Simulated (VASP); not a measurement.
# YB2Mo (Amm2) in VASP: notebook

Runs on YB2Mo. Level: LDA. Tasks: single point.

Program: VASP 6.6.1. These are calculated values, not measurements. Logs are shortened: lines on timing, memory, paths and dates and some standing lists are left out, and cuts for length are marked.

### Step 1. The cell of the first run

It takes space group Amm2 (No. 38, orthorhombic). Conventional cell: a = 3.142 Å, b = 3.345 Å, c = 10.224 Å, α = 90.00°, β = 90.00°, γ = 90.00°. Y (site symmetry mm2) has 7 B at 2.67 to 2.90 Å and 4 Y at 3.14 to 3.35 Å and 6 Mo at 3.22 to 3.25 Å within 3.5 Å. Within 2.4 Å of B (site symmetry mm2) lie 2 B at 1.78 Å and 2 Mo at 2.23 Å. B (site symmetry mm2) has 2 B at 1.78 Å and 4 Mo at 2.38 Å within 2.4 Å. Mo (site symmetry mm2) has 6 B at 2.23 to 2.38 Å within 3.0 Å.

### Step 2. Single point, LDA

INCAR reads:

```
ALGO = Normal
EDIFF = 1E-6
ENCUT = 500
GGA = CA
GGA_COMPAT = F
ISIF = 2
ISMEAR = 1
LASPH = T
LCHARG = T
LELF = T
LREAL = F
LVHAR = T
LWAVE = F
NBANDS = 24
NELM = 120
PREC = Accurate
SIGMA = 0.2
```

KPOINTS reads:

```
Automatic mesh
0
Gamma
  9 9 9
  0.5 0.5 0.5
```

POSCAR reads:

```
YB2Mo
1.0
    3.1421860000      0.0000000000      0.0000000000
    0.0000000000      1.6726760000      5.1119170000
    0.0000000000     -1.6726760000      5.1119170000
Y B Mo
1 2 1
Direct
    0.0000000000      0.1571880000      0.1571880000
    0.5000000000      0.5233040000      0.5233040000
    0.0000000000      0.4407450000      0.4407450000
    0.5000000000      0.8787630000      0.8787630000
```

Potentials or basis: VASP PAW LDA potentials, release 64 (Y_sv, B, Mo_sv).

Run with:

```
> cat potpaw_LDA.64/Y_sv/POTCAR potpaw_LDA.64/B/POTCAR potpaw_LDA.64/Mo_sv/POTCAR > POTCAR
> mpirun -np 1 vasp_std > vasp.out
```

OUTCAR:

```text
EDIFF = 1E-6
   ENCUT = 500
   GGA = CA
   ISIF = 2
   ISMEAR = 1
   LASPH = T
   LREAL = F
   NELM = 120
   PREC = Accurate

 ion  position               nearest neighbor table
   1  0.000  0.157  0.157-   2 2.67   2 2.67   2 2.67   2 2.67   3 2.77   3 2.77   3 2.90   4 3.22
                             4 3.22   4 3.22   4 3.22   4 3.25   4 3.25
   2  0.500  0.523  0.523-   3 1.78   3 1.78   4 2.23   4 2.23   1 2.67   1 2.67   1 2.67   1 2.67

   3  0.000  0.441  0.441-   2 1.78   2 1.78   4 2.38   4 2.38   4 2.38   4 2.38   1 2.77   1 2.77
                             1 2.90
   4  0.500  0.879  0.879-   2 2.23   2 2.23   3 2.38   3 2.38   3 2.38   3 2.38   1 3.22   1 3.22
                             1 3.22   1 3.22   1 3.25   1 3.25

  LATTYP: Found a base centered orthorhombic cell.
 ALAT       =     3.3453520000
 B/A-ratio  =     3.0561310140
 C/A-ratio  =     0.9392691711

  Lattice vectors:

 A1 = (   0.0000000000,   1.6726760000,  -5.1119170000)
 A2 = (   0.0000000000,   1.6726760000,   5.1119170000)
 A3 = (   3.1421860000,   0.0000000000,   0.0000000000)

Analysis of symmetry for initial positions (statically):
=====================================================================
 Subroutine PRICEL returns:
 Original cell was already a primitive cell.

 Routine SETGRP: Setting up the symmetry group for a
 base centered orthorhombic supercell.

 Subroutine GETGRP returns: Found  4 space group operations
 (whereof  4 operations were pure point group operations)
 out of a pool of  8 trial point group operations.

The static configuration has the point symmetry C_2v.

Analysis of symmetry for dynamics (positions and initial velocities):
=====================================================================
 Subroutine PRICEL returns:
 Original cell was already a primitive cell.

 Routine SETGRP: Setting up the symmetry group for a
 base centered orthorhombic supercell.

 Subroutine GETGRP returns: Found  4 space group operations
 (whereof  4 operations were pure point group operations)
 out of a pool of  8 trial point group operations.

The dynamic configuration has the point symmetry C_2v.

 Subroutine INISYM returns: Found  4 space group operations
 (whereof  4 operations are pure point group operations),
 and found     1 'primitive' translations

----------------------------------------------------------------------------------------

                                     Primitive cell

  volume of cell :      53.7350

  direct lattice vectors                    reciprocal lattice vectors
     3.142186000  0.000000000  0.000000000     0.318249779  0.000000000  0.000000000
     0.000000000  1.672676000  5.111917000     0.000000000  0.298922206  0.097810665
     0.000000000 -1.672676000  5.111917000     0.000000000 -0.298922206  0.097810665

  length of vectors
     3.142186000  5.378618820  5.378618820     0.318249779  0.314517744  0.314517744

  position of ions in fractional coordinates (direct lattice)
     0.000000000  0.157188000  0.157188000
     0.500000000  0.523304000  0.523304000
     0.000000000  0.440745000  0.440745000
     0.500000000  0.878763000  0.878763000

  ion indices of the primitive-cell ions
   primitive index   ion index
                 1           1
                 2           2
                 3           3
                 4           4

----------------------------------------------------------------------------------------

 KPOINTS: Automatic mesh

Automatic generation of k-mesh.
 Grid dimensions read from file:
 generate k-points for:    9    9    9

 Generating k-lattice:

  Cartesian coordinates                     Fractional coordinates (reciprocal lattice)
     0.035361087  0.000000000  0.000000000     0.111111111  0.000000000  0.000000000
     0.000000000  0.033213578  0.010867852     0.000000000  0.111111111  0.000000000
     0.000000000 -0.033213578  0.010867852     0.000000000  0.000000000  0.111111111

  Length of vectors
     0.035361087  0.034946416  0.034946416

  Shift w.r.t. Gamma in fractional coordinates (k-lattice)
     0.500000000  0.500000000  0.500000000

 Subroutine IBZKPT returns following result:
 ===========================================

 Found    125 irreducible k-points:

 Following reciprocal coordinates:
            Coordinates               Weight
  0.055556  0.055556  0.055556      4.000000
  0.166667  0.055556  0.055556      4.000000
  0.277778  0.055556  0.055556      4.000000
  0.388889  0.055556  0.055556      4.000000
  0.500000  0.055556  0.055556      2.000000
  0.055556  0.166667  0.055556      8.000000
[... 16 lines left out ...]
  0.277778  0.500000  0.055556      8.000000
  0.388889  0.500000  0.055556      8.000000
 [... further k-points ...]
   k-points           NKPTS =    125   k-points in BZ     NKDIM =    125   number of bands    NBANDS=     24
   number of dos      NEDOS =    301   number of ions     NIONS =      4
   total plane-waves  NPLWV =  38400
   dimension x,y,z NGX =    24 NGY =   40 NGZ =   40
   dimension x,y,z NGXF=    48 NGYF=   80 NGZF=   80
   ions per type =               1   2   1
   NGX,Y,Z   is equivalent  to a cutoff of  12.70, 12.36, 12.36 a.u.
   NGXF,Y,Z  is equivalent  to a cutoff of  25.40, 24.73, 24.73 a.u.
 SYSTEM =  unknown system
   PREC   = accura    normal or accurate (medium, high low for compatibility)
   ISTART =      0    job   : 0-new  1-cont  2-samecut
   ICHARG =      2    charge: 1-file 2-atom 10-const
   ISPIN  =      1    spin polarized calculation?
   LNONCOLLINEAR =      F non collinear calculations
   LSORBIT =      F    spin-orbit coupling
   LASPH  =      T    aspherical Exc in radial PAW
   ENCUT  =  500.0 eV  36.75 Ry    6.06 a.u.   5.73  9.81  9.81*2*pi/ulx,y,z
   NELM   =    120;   NELMIN=  2; NELMDL= -5     # of ELM steps
   EDIFF  = 0.1E-05   stopping-criterion for ELM
   LREAL  =      F    real-space projection
[... 7 lines left out ...]
   TEBEG  =    0.0;   TEEND  =   0.0 temperature during run
   PSTRESS=    0.0 pullay stress
   NELECT =      31.0000    total number of electrons
   NUPDOWN=      -1.0000    fix difference up-down
   EMIN   =  10.00;   EMAX   =-10.00  energy-range for DOS
   EFERMI =   0.00;   METHOD = LEGACY
   ISMEAR =     1;   SIGMA  =   0.20  broadening in eV -4-tet -1-fermi 0-gaus
   EFERMI_NEDOS =   21; number of points for ismear=-14 and -15
   IALGO  =     38    algorithm
   IMIX   =      4    mixing-type and parameters
     AMIX     =   0.40;   BMIX     =  1.00
     AMIX_MAG =   1.60;   BMIX_MAG =  1.00
  volume/ion in A,a.u.               =      13.43        90.66
  Fermi-wavevector in a.u.,A,eV,Ry     =   1.362834  2.575382 25.270318  1.857316
  Thomas-Fermi vector in A             =   2.489289
   LORBIT       =      0    0 simple, 1 ext, 2 COOP (PROOUT), +10 PAW based schemes
   GGA     = CA    functional components
   LHFCALC =     F    Hartree Fock is set to
   AEXX    =    0.0000 exact exchange contribution
   IVDW    =     0    specifies the selected vdW correction
   LEPSILON=     F    determine dielectric tensor
   LRPA    =     F    only Hartree local field effects (RPA)
 non-spin polarized calculation
 Methfessel and Paxton  Order N= 1 SIGMA  =   0.20
  energy-cutoff  :      500.00
  volume of cell :       53.74
 maximum number of plane-waves:      1390
 NGX is ok and might be reduce to    24
   NGX = 11   NGY = 19   NGZ = 19

 number of electron      31.0000001 magnetization

 Free energy of the ion-electron system (eV)
  ---------------------------------------------------
  ext. energy  EPLUGINS =         0.00000000
  ---------------------------------------------------
  free energy    TOTEN  =       -35.62187680 eV

  energy without entropy =      -35.62296025  energy(sigma->0) =      -35.62223795

 E-fermi :   6.9546     XC(G=0): -12.0475

 val. band max:        6.9481679980   @ k =   0.2778   0.1667   0.1667
 cond. band min:       6.9589486501   @ k =   0.0556  -0.3889   0.2778
 fundamental gap:      0.0107806521
 Fermi energy:         6.9545872191

 k-point     1 :       0.0556    0.0556    0.0556
  band No.  band energies     occupation
      1     -53.3638      2.00000
      2     -34.2968      2.00000
      3     -27.6631      2.00000
      4     -27.6488      2.00000
      5     -27.4916      2.00000
      6     -14.5459      2.00000
[... 16 lines left out ...]
     23      13.2943      0.00000
     24      13.7870      0.00000

 k-point     2 :       0.1667    0.0556    0.0556
  band No.  band energies     occupation
      1     -53.3590      2.00000
      2     -34.2725      2.00000
      3     -27.6563      2.00000
      4     -27.6420      2.00000
      5     -27.5519      2.00000
      6     -14.5188      2.00000
[... 16 lines left out ...]
     23      13.8321      0.00000
     24      14.6210      0.00000

 k-point     3 :       0.2778    0.0556    0.0556
  band No.  band energies     occupation
      1     -53.3518      2.00000
      2     -34.2349      2.00000
      3     -27.6458      2.00000
      4     -27.6440      2.00000
      5     -27.6309      2.00000
      6     -14.7302      2.00000
[... 16 lines left out ...]
     23      13.9395      0.00000
     24      14.1643      0.00000

 k-point     4 :       0.3889    0.0556    0.0556
  band No.  band energies     occupation
      1     -53.3454      2.00000
      2     -34.2015      2.00000
      3     -27.7228      2.00000
      4     -27.6365      2.00000
      5     -27.6222      2.00000
      6     -15.0310      2.00000
[... 16 lines left out ...]
     23      13.6367      0.00000
     24      14.1652      0.00000

 k-point     5 :       0.5000    0.0556    0.0556
  band No.  band energies     occupation
      1     -53.3428      2.00000
      2     -34.1882      2.00000
      3     -27.7538      2.00000
      4     -27.6328      2.00000
      5     -27.6186      2.00000
      6     -15.1459      2.00000
[... 16 lines left out ...]
     23      12.9569      0.00000
     24      14.4166      0.00000

 k-point     6 :       0.0556    0.1667    0.0556
  band No.  band energies     occupation
      1     -53.3625      2.00000
      2     -34.2903      2.00000
      3     -27.6841      2.00000
      4     -27.6456      2.00000
      5     -27.4896      2.00000
      6     -14.5395      2.00000
[... 16 lines left out ...]
     23      13.1820      0.00000
     24      13.8734      0.00000
[... 379 lines left out ...]
 k-point    21 :       0.0556    0.5000    0.0556
  band No.  band energies     occupation
      1     -53.3534      2.00000
      2     -34.2421      2.00000
      3     -27.8319      2.00000
      4     -27.6290      2.00000
      5     -27.4750      2.00000
      6     -14.8516      2.00000
[... 16 lines left out ...]
     23      13.3861      0.00000
     24      13.6602      0.00000

 k-point    22 :       0.1667    0.5000    0.0556
  band No.  band energies     occupation
      1     -53.3487      2.00000
      2     -34.2181      2.00000
      3     -27.8241      2.00000
      4     -27.6227      2.00000
      5     -27.5348      2.00000
      6     -14.8130      2.00000
[... 16 lines left out ...]
     23      13.8287      0.00000
     24      14.5119      0.00000

 k-point    23 :       0.2778    0.5000    0.0556
  band No.  band energies     occupation
      1     -53.3415      2.00000
      2     -34.1810      2.00000
      3     -27.8122      2.00000
      4     -27.6263      2.00000
      5     -27.6123      2.00000
      6     -14.7532      2.00000
[... 16 lines left out ...]
     23      14.0037      0.00000
     24      14.5532      0.00000

 k-point    24 :       0.3889    0.5000    0.0556
  band No.  band energies     occupation
      1     -53.3351      2.00000
      2     -34.1481      2.00000
      3     -27.8017      2.00000
      4     -27.7046      2.00000
      5     -27.6043      2.00000
      6     -14.9200      2.00000
[... 16 lines left out ...]
     23      13.6781      0.00000
     24      14.5551      0.00000

 [... further k-points ...]

------------------------ aborting loop because EDIFF is reached ----------------------------------------

  FORCE on cell =-STRESS in cart. coord.  units (eV):
  Direction    XX          YY          ZZ          XY          YZ          ZX
  --------------------------------------------------------------------------------------
  -------------------------------------------------------------------------------------
  Total       -3.2023903     -3.3913778     -2.7548854      0.0000000      0.0000000      0.0000000
  in kB      -95.4832818   -101.1181801    -82.1403639      0.0000000      0.0000000      0.0000000
  external PRESSURE =     -92.9139419 kB  Pullay stress =       0.0000000 kB

 VOLUME and BASIS-vectors are now :
 -----------------------------------------------------------------------------
  energy-cutoff  :      500.00
  volume of cell :       53.74
      direct lattice vectors                 reciprocal lattice vectors
     3.142186000  0.000000000  0.000000000     0.318249779  0.000000000  0.000000000
     0.000000000  1.672676000  5.111917000     0.000000000  0.298922206  0.097810665
     0.000000000 -1.672676000  5.111917000     0.000000000 -0.298922206  0.097810665

 POSITION                                       TOTAL-FORCE (eV/Angst)
 -----------------------------------------------------------------------------------
      0.00000      0.00000      1.60706         0.000000      0.000000     -0.153521
      1.57109      0.00000      5.35017         0.000000      0.000000     -0.220308
      0.00000      0.00000      4.50610         0.000000      0.000000      0.108436
      1.57109      0.00000      8.98433         0.000000      0.000000      0.265393
 -----------------------------------------------------------------------------------
    total drift:                                0.000000      0.000000     -0.000120

  FREE ENERGIE OF THE ION-ELECTRON SYSTEM (eV)
  ---------------------------------------------------
  free  energy   TOTEN  =       -35.6218768008 eV

  energy  without entropy=      -35.6229602510  energy(sigma->0) =      -35.62223795
```

It took 3.6 min on 1 thread of Intel Xeon 8481C, shared host; peak memory 0.31 GiB.

What came out:

```yaml
Free_energy: -35.6219 eV
Pressure: -9.3 GPa
Largest_force: 0.265 eV/Å
Band_gap_on_the_k_mesh: zero (an odd number of electrons rules out a gap without spin polarisation)
```

Forces in eV/Å, atoms in the order of the input:
```
Y    0.000  0.000 -0.154
B    0.000  0.000 -0.220
B    0.000  0.000  0.108
Mo   0.000  0.000  0.265
```

Levels at points of the mesh, in eV from the Fermi level:
| k point | band 14 | band 15 | band 16 | band 17 | band 18 | band 19 |
| --- | --- | --- | --- | --- | --- | --- |
| (0.50, 0.50, 0.50) | -1.55 | -0.77 | 0.15 | 1.63 | 1.69 | 1.97 |

Caveat: the cell stands under tension; an odd number of electrons without spin polarisation forces a metal; a magnetic or distorted state may lie lower.

### Step 3. Single point, LDA

INCAR reads:

```
SYSTEM = YB2Mo
PREC = Accurate
ENCUT = 500
EDIFF = 1E-6
ISMEAR = 1
SIGMA = 0.2
LREAL = .False.
LASPH = .True.
NELM = 120
ALGO = Normal
ISIF = 2
LWAVE = .False.
LCHARG = .False.
NBANDS = 24
GGA_COMPAT = .False.
```

KPOINTS is that of step 2.

POSCAR is that of step 2.

Potentials or basis: VASP PAW LDA potentials, release 64 (Y_sv, B, Mo_sv).

Run with:

```
> cat potpaw_LDA.64/Y_sv/POTCAR potpaw_LDA.64/B/POTCAR potpaw_LDA.64/Mo_sv/POTCAR > POTCAR
> mpirun -np 1 vasp_std > vasp.out
```

It took 3 min on 1 thread of Intel Xeon 8481C, shared host; peak memory 0.31 GiB.

Results (log left out):

| Item | Value |
| --- | --- |
| Free energy | -35.6219 eV |
| Pressure | -9.3 GPa |
| Largest force | 0.265 eV/Å |
| Band gap on the k mesh | zero (an odd number of electrons rules out a gap without spin polarisation) |

Forces on the atoms (eV/Å):
```
Y    0.000  0.000 -0.154
B    0.000  0.000 -0.220
B    0.000  0.000  0.108
Mo   0.000  0.000  0.265
```

Stress tensor (GPa, compression positive):
```
 -9.55   0.00   0.00
  0.00 -10.11   0.00
  0.00   0.00  -8.21
```

Levels at points of the mesh, in eV from the Fermi level:
```csv
k point,band 14,band 15,band 16,band 17,band 18,band 19
"(0.50, 0.50, 0.50)",-1.55,-0.77,0.15,1.63,1.69,1.97
```

Caveat: the cell stands under tension; an odd number of electrons without spin polarisation forces a metal; a magnetic or distorted state may lie lower.
